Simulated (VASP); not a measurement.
Input of a VASP 6.6.1 run:

INCAR

```
SYSTEM = AlO2
ALGO     = Normal         ! electronic algorithm
EDIFF    = 1E-6           ! SCF threshold, eV
ENCUT    = 600            ! plane-wave cutoff, eV
GGA      = PE             ! functional
GGA_COMPAT= .FALSE.      
ISIF     = 2              ! what is computed and relaxed
ISMEAR   = 0              ! smearing method
LASPH    = .TRUE.         ! aspherical terms in the spheres
LCHARG   = .TRUE.         ! write CHGCAR
LELF     = .TRUE.         ! ELF
LREAL    = .FALSE.        ! projectors in reciprocal space
LVHAR    = .TRUE.       
LWAVE    = .FALSE.        ! write WAVECAR
NBANDS   = 14             ! bands
NELM     = 120            ! most SCF steps
PREC     = Accurate       ! precision mode
SIGMA    = 0.1            ! smearing width, eV
```

Contents of KPOINTS:

```
k-points
0
G
  6 6 6
  0 0 0
```

POSCAR

```
AlO2
1.0
    0.0000000000      2.4890733900      2.4890733900
    2.4890733900      0.0000000000      2.4890733900
    2.4890733900      2.4890733900      0.0000000000
Al O
1 2
Direct
    0.0000000000      0.0000000000      0.0000000000
    0.2500000000      0.2500000000      0.2500000000
    0.7500000000      0.7500000000      0.7500000000
```

Potentials or basis: VASP PAW PBE potentials, release 64 (Al, O).

Run with:

```console
$ cat potpaw_PBE.64/Al/POTCAR potpaw_PBE.64/O/POTCAR > POTCAR
$ mpirun -np 1 vasp_std > vasp.out
```

Estimate the band gap on the k mesh.

zero (an odd number of electrons rules out a gap without spin polarisation).

What does it give for the pressure?

-24.3 GPa.

Caveat: the k points lie up to 0.36 Å⁻¹ apart, too coarse for converged energies and pressures of a metal; an odd number of electrons without spin polarisation forces a metal; a magnetic or distorted state may lie lower.

The PBE single point behind this (3 atoms in its input) took 8.4 s (wall time) on one MPI rank of Intel Xeon 8481C. The host was shared, so the time is rough.
